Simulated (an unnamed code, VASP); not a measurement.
Two plane-wave programs on Ba2TeSe

```
Se Te Ba
1.0
     2.42012    1.39726    7.93170
    -2.42012    1.39726    7.93170
     0.00000   -2.79452    7.93170
Se Te Ba
1 1 2
Direct
  0.00000 0.00000 0.00000
  0.50000 0.50000 0.50000
  0.25487 0.25487 0.25487
  0.74513 0.74513 0.74513
```

Alike in both runs: task single point; functional PBE; k mesh 6 × 6 × 6; non-collinear spin, spin-orbit coupling.

|  | VASP | unnamed code |
| --- | --- | --- |
| version | VASP 6.6.1 | unnamed code |
| potentials or method | VASP PAW PBE potentials, release 64 (Se, Te, Ba_sv) | plane waves, PAW |
| plane-wave cutoff (eV) | 500 | 420 |
| occupations | gaussian, width 0.01 eV | fixed |
| valence electrons in the cell | 32 | 52 |

VASP gave:

```
pressure (GPa)                     : 0.5
rms of the force components (eV/Å) : 0.004
```

Question: Estimate the unnamed code's values.

Answer: Pressure (GPa): 0.1; rms of the force components (eV/Å): 0.004.

Atom by atom the forces differ by 0.000 eV/Å (rms over components). VASP's potentials hold 32 valence electrons a cell and the unnamed code's 52, so a difference there can come from the potentials and not from the codes.
